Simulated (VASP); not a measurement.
# Si23ClO47 (a cell with a defect) in VASP: a series of runs

The runs below take Si23ClO47 (a cell with a defect) through single point, with PBE.

Everything below comes from runs of VASP 6.6.1. Logs are shortened: lines on timing, memory, paths and dates and some standing lists are left out, and cuts for length are marked.

**1. The cell of the first run**

The cell holds a defect, 71 atoms: a = 10.042 Å, b = 10.042 Å, c = 11.019 Å, α = 90.00°, β = 90.00°, γ = 120.00°.

**2. Single point, PBE**

The input, INCAR:

```
SYSTEM = Si23ClO47
PREC = Accurate
ENCUT = 520
EDIFF = 1E-6
ISMEAR = 0
SIGMA = 0.01
LREAL = Auto
LASPH = .True.
NELM = 120
ALGO = Normal
ISIF = 2
LWAVE = .False.
LCHARG = .True.
GGA = PE
LELF = .True.
LVHAR = .True.
NBANDS = 232
NELECT = 384.0
GGA_COMPAT = .False.
```

The input, KPOINTS:

```
Automatic mesh
0
Gamma
  1 1 1
  0 0 0
```

The input, POSCAR:

```
Si23ClO47
1.0
   10.0416380600      0.0000000000      0.0000000000
   -5.0208190300      8.6963136500      0.0000000000
    0.0000000000      0.0000000000     11.0185484200
Si O Cl
23 47 1
Direct
    0.0003608003      0.2428663802      0.1717665834
    0.2661884357      0.2702403058      0.0014188486
    0.2200550274      0.0093882053      0.3280986439
    0.0218891363      0.2272340262      0.6753303025
    0.2508276637      0.0181224530      0.8200697570
   -0.0108962418      0.7225745753      0.1697507635
    0.2564663213      0.7674364640     -0.0086928706
    0.2346239199      0.5156196092      0.3326791850
    0.0017071566      0.7463895104      0.6695317632
    0.2579129124      0.7804795379      0.4955821313
    0.2320759173      0.4961032777      0.8291988673
    0.4889048271      0.2279278459      0.1724829826
    0.7562143667      0.2589617005      0.0031886869
    0.7380379161     -0.0027654451      0.3345533801
    0.5264562846      0.2495199146      0.6524209730
    0.7844177860      0.2554342981      0.5146413958
    0.7334363980     -0.0022538340      0.8320071676
    0.4913589182      0.7479901488      0.1620422306
    0.7531832389      0.7577621676      0.0023863794
    0.7382566259      0.4779198115      0.3441218527
    0.4904848312      0.7410850205      0.6618836550
    0.7541632550      0.7497449256      0.4988171459
    0.7398086844      0.4986882969      0.8359122944
    0.0766900713      0.3808396333      0.2712199683
    0.1211391359      0.2167349513      0.0928199175
    0.1699955145      0.1302192981      0.3472107168
    0.4180881813      0.3043165249      0.0788699008
    0.3618424452      0.0618411589      0.2236254141
    0.0656652206      0.3706277022      0.7772669834
    0.3012453257      0.4274130250      0.9311325370
    0.1563783532      0.1956857851      0.6585018976
    0.2221006032      0.1335554711      0.9050274939
    0.5027878628      0.3145777380      0.5323656122
    0.3878736684      0.0917598498      0.7219471007
    0.0755780575      0.8431589617      0.2754734426
    0.2827899876      0.9395953770      0.4406945725
    0.1134063400      0.7032186229      0.0866546067
    0.2048164961      0.6491130085      0.3889874318
    0.4158432524      0.8082541603      0.0615107502
    0.3572738691      0.5898849399      0.2203452426
    0.0862028651      0.8862847419      0.7650573267
    0.2943642904      0.9232365748      0.9209539524
    0.1239703508      0.7118733860      0.6001757443
    0.2093577644      0.6286411353      0.8955594305
    0.4150954709      0.8039718130      0.5616101270
    0.3622016281      0.5823555986      0.7243649168
    0.5816024357      0.3530868220      0.2776456334
    0.8144279585      0.4100994455      0.4389368766
    0.6137782892      0.2010609654      0.0970037792
    0.7084041726      0.1157541892      0.4129523609
    0.9120467404      0.2945611110      0.0737241166
    0.8687391174      0.0826509022      0.2309852861
    0.5859151955      0.3719189552      0.7712534689
    0.7949571310      0.4204245962      0.9394919586
    0.6714489692      0.2109745751      0.6319752614
    0.7040462889      0.1218347709      0.9043580340
    0.9496008400      0.2797362677      0.5586215399
    0.8626465415      0.0757765994      0.7305361364
    0.5769895148      0.8789955785      0.2656382302
    0.7870988307      0.9003786924      0.4222124913
    0.6124286435      0.7075675375      0.0979392092
    0.7122176435      0.6115980890      0.4037286813
    0.9034876131      0.7844087001      0.0768135051
    0.8633658342      0.5593150370      0.2309288380
    0.5719497813      0.8681500039      0.7702411497
    0.7877011062      0.9149645939      0.9342192106
    0.6183602431      0.7108286278      0.5968792400
    0.7031266816      0.6223722230      0.9024323495
    0.9090658828      0.7892146372      0.5717570771
    0.8826708459      0.5904735662      0.7419978463
    0.3225390653      0.4387727702      0.4574534185
```

Potentials or basis: VASP PAW PBE potentials, release 64 (Si, O, Cl).

Started as:

```sh
> cat potpaw_PBE.64/Si/POTCAR potpaw_PBE.64/O/POTCAR potpaw_PBE.64/Cl/POTCAR > POTCAR
> mpirun -np 1 vasp_gam > vasp.out
```

OUTCAR:

```text
SYSTEM = Si23ClO47
   PREC = Accurate
   ENCUT = 520
   EDIFF = 1E-6
   ISMEAR = 0
   LREAL = Auto
   LASPH = .True.
   NELM = 120
   ISIF = 2
   GGA = PE
   NELECT = 384.0

 ion  position               nearest neighbor table
   1  0.000  0.243  0.172-  25 1.62  52 1.62  24 1.63  51 1.64   8 3.12  14 3.12  13 3.14
   2  0.266  0.270  0.001-  32 1.61  25 1.63  27 1.63  30 1.63  11 3.10  12 3.11
   3  0.220  0.009  0.328-  26 1.54  35 1.67  36 1.69  28 1.70  12 3.02  10 3.12
   4  0.022  0.227  0.675-  31 1.54  58 1.68  57 1.69  29 1.70  11 2.99  16 3.09
   5  0.251  0.018  0.820-  34 1.61  32 1.62  41 1.63  42 1.66   9 3.10
   6  0.989  0.723  0.170-  35 1.59  64 1.63  37 1.64  63 1.65  20 3.14
   7  0.256  0.767  0.991-  42 1.61  44 1.62  37 1.63  39 1.63  18 3.10
   8  0.235  0.516  0.333-  24 1.63  38 1.63  40 1.64  71 1.99  18 3.10  10 3.12   1 3.12
   9  0.002  0.746  0.670-  41 1.62  69 1.62  43 1.62  70 1.63  10 3.09   5 3.10  22 3.13
  10  0.258  0.780  0.496-  36 1.61  43 1.64  38 1.64  45 1.64   9 3.09   3 3.12   8 3.12  21 3.15
[... 62 lines left out ...]
  69  0.909  0.789  0.572-  22 1.61   9 1.62
  70  0.883  0.590  0.742-   9 1.63  23 1.63
  71  0.323  0.439  0.457-   8 1.99

  LATTYP: Found a hexagonal cell.
 ALAT       =    10.0416380600
 C/A-ratio  =     1.0972859562

  Lattice vectors:

 A1 = (  10.0416380600,   0.0000000000,   0.0000000000)
 A2 = (  -5.0208190300,   8.6963136500,   0.0000000000)
 A3 = (   0.0000000000,   0.0000000000,  11.0185484200)

Analysis of symmetry for initial positions (statically):
=====================================================================
 Subroutine PRICEL returns:
 Original cell was already a primitive cell.

 Routine SETGRP: Setting up the symmetry group for a
 hexagonal supercell.

 Subroutine GETGRP returns: Found  1 space group operations
 (whereof  1 operations were pure point group operations)
 out of a pool of 24 trial point group operations.

The static configuration has the point symmetry C_1 .

Analysis of symmetry for dynamics (positions and initial velocities):
=====================================================================
 Subroutine PRICEL returns:
 Original cell was already a primitive cell.

 Routine SETGRP: Setting up the symmetry group for a
 hexagonal supercell.

 Subroutine GETGRP returns: Found  1 space group operations
 (whereof  1 operations were pure point group operations)
 out of a pool of 24 trial point group operations.

The dynamic configuration has the point symmetry C_1 .

 Subroutine INISYM returns: Found  1 space group operations
 (whereof  1 operations are pure point group operations),
 and found     1 'primitive' translations

----------------------------------------------------------------------------------------

                                     Primitive cell

  volume of cell :     962.1973

  direct lattice vectors                    reciprocal lattice vectors
    10.041638060  0.000000000  0.000000000     0.099585346  0.057495626  0.000000000
    -5.020819030  8.696313650  0.000000000     0.000000000  0.114991253  0.000000000
     0.000000000  0.000000000 11.018548420     0.000000000  0.000000000  0.090756056

  length of vectors
    10.041638060 10.041638055 11.018548420     0.114991253  0.114991253  0.090756056

  position of ions in fractional coordinates (direct lattice)
     0.000360800  0.242866380  0.171766583
     0.266188436  0.270240306  0.001418849
     0.220055027  0.009388205  0.328098644
     0.021889136  0.227234026  0.675330303
     0.250827664  0.018122453  0.820069757
     0.989103758  0.722574575  0.169750763
[... 63 lines left out ...]
     0.882670846  0.590473566  0.741997846
     0.322539065  0.438772770  0.457453419

  ion indices of the primitive-cell ions
   primitive index   ion index
                 1           1
                 2           2
                 3           3
                 4           4
                 5           5
                 6           6
[... 63 lines left out ...]
                70          70
                71          71

----------------------------------------------------------------------------------------

 KPOINTS: Automatic mesh

Automatic generation of k-mesh.
 Grid dimensions read from file:
 generate k-points for:    1    1    1

 Generating k-lattice:

  Cartesian coordinates                     Fractional coordinates (reciprocal lattice)
     0.099585346  0.057495626  0.000000000     1.000000000  0.000000000  0.000000000
     0.000000000  0.114991253  0.000000000     0.000000000  1.000000000  0.000000000
     0.000000000  0.000000000  0.090756056     0.000000000  0.000000000  1.000000000

  Length of vectors
     0.114991253  0.114991253  0.090756056

  Shift w.r.t. Gamma in fractional coordinates (k-lattice)
     0.000000000  0.000000000  0.000000000

 Subroutine IBZKPT returns following result:
 ===========================================

 Found      1 irreducible k-points:

 Following reciprocal coordinates:
            Coordinates               Weight
  0.000000  0.000000  0.000000      1.000000
   k-points           NKPTS =      1   k-points in BZ     NKDIM =      1   number of bands    NBANDS=    232
   number of dos      NEDOS =    301   number of ions     NIONS =     71
   total plane-waves  NPLWV = 537600
   dimension x,y,z NGX =    80 NGY =   80 NGZ =   84
   dimension x,y,z NGXF=   160 NGYF=  160 NGZF=  168
   ions per type =              23  47   1
   NGX,Y,Z   is equivalent  to a cutoff of  13.24, 13.24, 12.67 a.u.
   NGXF,Y,Z  is equivalent  to a cutoff of  26.49, 26.49, 25.35 a.u.
 SYSTEM =  Si23ClO47
   PREC   = accura    normal or accurate (medium, high low for compatibility)
   ISTART =      0    job   : 0-new  1-cont  2-samecut
   ICHARG =      2    charge: 1-file 2-atom 10-const
   ISPIN  =      1    spin polarized calculation?
   LNONCOLLINEAR =      F non collinear calculations
   LSORBIT =      F    spin-orbit coupling
   LASPH  =      T    aspherical Exc in radial PAW
   ENCUT  =  520.0 eV  38.22 Ry    6.18 a.u.  18.67 18.67 20.49*2*pi/ulx,y,z
   NELM   =    120;   NELMIN=  2; NELMDL= -5     # of ELM steps
   EDIFF  = 0.1E-05   stopping-criterion for ELM
   LREAL  =      T    real-space projection
   EDIFFG = 0.1E-04   stopping-criterion for IOM
   NSW    =      0    number of steps for IOM
   IBRION =     -1    ionic relax: 0-MD 1-quasi-New 2-CG
   NFREE  =      0    steps in history (QN), initial steepest desc. (CG)
   ISIF   =      2    stress and relaxation
   ISYM   =      2    0-nonsym 1-usesym 2-fastsym
   POTIM  = 0.5000    time-step for ionic-motion
   TEBEG  =    0.0;   TEEND  =   0.0 temperature during run
   PSTRESS=    0.0 pullay stress
   NELECT =     384.0000    total number of electrons
   NUPDOWN=      -1.0000    fix difference up-down
   EMIN   =  10.00;   EMAX   =-10.00  energy-range for DOS
   EFERMI =   0.00;   METHOD = LEGACY
   ISMEAR =     0;   SIGMA  =   0.01  broadening in eV -4-tet -1-fermi 0-gaus
   EFERMI_NEDOS =   21; number of points for ismear=-14 and -15
   IALGO  =     38    algorithm
   IMIX   =      4    mixing-type and parameters
     AMIX     =   0.40;   BMIX     =  1.00
     AMIX_MAG =   1.60;   BMIX_MAG =  1.00
  volume/ion in A,a.u.               =      13.55        91.45
  Fermi-wavevector in a.u.,A,eV,Ry     =   1.205306  2.277697 19.766023  1.452762
  Thomas-Fermi vector in A             =   2.341006
   LORBIT       =      0    0 simple, 1 ext, 2 COOP (PROOUT), +10 PAW based schemes
   GGA     = PE    functional components
   LHFCALC =     F    Hartree Fock is set to
   AEXX    =    0.0000 exact exchange contribution
   IVDW    =     0    specifies the selected vdW correction
   LEPSILON=     F    determine dielectric tensor
   LRPA    =     F    only Hartree local field effects (RPA)
 non-spin polarized calculation
 Gauss-broadening in eV      SIGMA  =   0.01
  energy-cutoff  :      520.00
  volume of cell :      962.20
 maximum number of plane-waves:     12960
 NGX is ok and might be reduce to    80

 number of electron     384.0000015 magnetization

 Free energy of the ion-electron system (eV)
  ---------------------------------------------------
  ext. energy  EPLUGINS =         0.00000000
  ---------------------------------------------------
  free energy    TOTEN  =      -538.83391728 eV

  energy without entropy =     -538.83391728  energy(sigma->0) =     -538.83391728

 E-fermi :   2.9786     XC(G=0):  -8.9557

 val. band max:        2.9202535869   @ k =   0.0000   0.0000   0.0000
 cond. band min:       6.1010852910   @ k =   0.0000   0.0000   0.0000
 fundamental gap:      3.1808317041
 Fermi energy:         2.9785777156

 k-point     1 :       0.0000    0.0000    0.0000
  band No.  band energies     occupation
      1     -18.9874      2.00000
      2     -18.6498      2.00000
      3     -18.6013      2.00000
      4     -18.5683      2.00000
      5     -18.5056      2.00000
      6     -18.4174      2.00000
[... 196 lines left out ...]
    203       9.0031      0.00000
    204       9.0382      0.00000
 [bands above 204 left out]

------------------------ aborting loop because EDIFF is reached ----------------------------------------

  FORCE on cell =-STRESS in cart. coord.  units (eV):
  Direction    XX          YY          ZZ          XY          YZ          ZX
  --------------------------------------------------------------------------------------
  -------------------------------------------------------------------------------------
  Total       25.1787728     25.0314913     25.0930776     -0.5676786      3.5157129     -0.6902520
  in kB       41.9257652     41.6805233     41.7830721     -0.9452550      5.8540960     -1.1493548
  external PRESSURE =      41.7964535 kB  Pullay stress =       0.0000000 kB

 VOLUME and BASIS-vectors are now :
 -----------------------------------------------------------------------------
  energy-cutoff  :      520.00
  volume of cell :      962.20
      direct lattice vectors                 reciprocal lattice vectors
    10.041638060  0.000000000  0.000000000     0.099585346  0.057495626  0.000000000
    -5.020819030  8.696313650  0.000000000     0.000000000  0.114991253  0.000000000
     0.000000000  0.000000000 11.018548420     0.000000000  0.000000000  0.090756056

 POSITION                                       TOTAL-FORCE (eV/Angst)
 -----------------------------------------------------------------------------------
     -1.21577      2.11204      1.89262         0.011782     -0.008232      0.011439
      1.31614      2.35009      0.01563        -0.011625     -0.006978     -0.007760
      2.16258      0.08164      3.61517         0.110353     -0.110204      0.005942
     -0.92110      1.97610      7.44116        -0.152749      0.009038      0.003964
      2.42773      0.15760      9.03598        -0.030657      0.000740      0.027377
      6.30431      6.28374      1.87041         0.004407     -0.022251     -0.031040
[... 63 lines left out ...]
      5.89880      5.13494      8.17574        -0.015761      0.005704      0.005940
      1.03582      3.81571      5.04047        -0.032518      0.006909     -0.049456
 -----------------------------------------------------------------------------------
    total drift:                                0.001380     -0.007648     -0.031388

  FREE ENERGIE OF THE ION-ELECTRON SYSTEM (eV)
  ---------------------------------------------------
  free  energy   TOTEN  =      -538.8339172794 eV

  energy  without entropy=     -538.8339172794  energy(sigma->0) =     -538.83391728
```

It took 8.5 min on 1 thread of Intel Xeon Platinum 8259CL at 2.50GHz (Skylake/Cascade Lake), shared host; peak memory 1 GiB.

Results:

* Free energy: -538.8339 eV
* Largest force: 0.181 eV/Å

Forces on the atoms (eV/Å):
```
Si   0.012 -0.008  0.011
Si  -0.012 -0.007 -0.008
Si   0.110 -0.110  0.006
Si  -0.153  0.009  0.004
Si  -0.031  0.001  0.027
Si   0.004 -0.022 -0.031
Si   0.004  0.002  0.007
Si   0.039 -0.063  0.065
Si  -0.001 -0.008  0.003
Si   0.022 -0.022 -0.011
Si   0.022  0.033  0.022
Si   0.020  0.027 -0.010
Si   0.014  0.015  0.014
Si  -0.006 -0.003 -0.026
Si   0.027 -0.078  0.136
Si  -0.002  0.012 -0.053
Si  -0.034 -0.011  0.019
Si   0.007 -0.006  0.011
Si  -0.007  0.006  0.002
Si  -0.025  0.001 -0.017
Si  -0.007 -0.007 -0.006
Si   0.005  0.015  0.013
Si   0.019  0.024  0.030
O    0.013  0.000 -0.003
O    0.005  0.018 -0.006
O   -0.120  0.123  0.021
O    0.011 -0.007  0.010
O   -0.033 -0.043  0.034
O   -0.023 -0.044 -0.024
O   -0.015 -0.001 -0.012
O    0.178 -0.028 -0.017
O    0.018  0.003 -0.001
O   -0.050  0.072 -0.141
O    0.020  0.037 -0.019
O    0.024  0.043  0.025
O   -0.031  0.024 -0.039
O   -0.007  0.015 -0.002
O   -0.001  0.023  0.018
O   -0.007 -0.011 -0.005
O   -0.011  0.007  0.008
O    0.010 -0.004 -0.003
O   -0.025  0.006 -0.019
O   -0.003  0.011 -0.005
O    0.014  0.007 -0.003
O    0.009 -0.009  0.016
O   -0.008  0.001  0.009
O    0.018 -0.005 -0.008
O   -0.001 -0.016  0.012
O   -0.006  0.011  0.002
O    0.006  0.018  0.018
O   -0.012 -0.018 -0.010
O   -0.018 -0.004  0.011
O   -0.009 -0.038 -0.038
O   -0.021 -0.005 -0.019
O   -0.033  0.001  0.032
O    0.016  0.002 -0.004
O    0.029 -0.002  0.027
O    0.026  0.042 -0.031
O    0.013 -0.001 -0.005
O   -0.019 -0.016 -0.001
O    0.014  0.013 -0.010
O    0.016  0.002  0.007
O    0.025 -0.022  0.018
O   -0.011 -0.008  0.009
O    0.017  0.000 -0.004
O   -0.014 -0.004 -0.007
O    0.009  0.013 -0.015
O    0.016 -0.001  0.001
O   -0.008 -0.018  0.006
O   -0.016  0.006  0.006
Cl  -0.033  0.007 -0.049
```

Levels at points of the mesh, in eV from the Fermi level:
```csv
k point,band 190,band 191,band 192,band 193,band 194,band 195
"(0.00, 0.00, 0.00)",-0.10,-0.08,-0.06,3.12,4.98,5.00
```

Caveat: the k points lie up to 0.72 Å⁻¹ apart; the cell carries a net charge on a neutralising background, which shifts energy and pressure; the cell is charged against a uniform background, so pressure and absolute levels hang on convention.

(Part 1 of 2 ends here.)
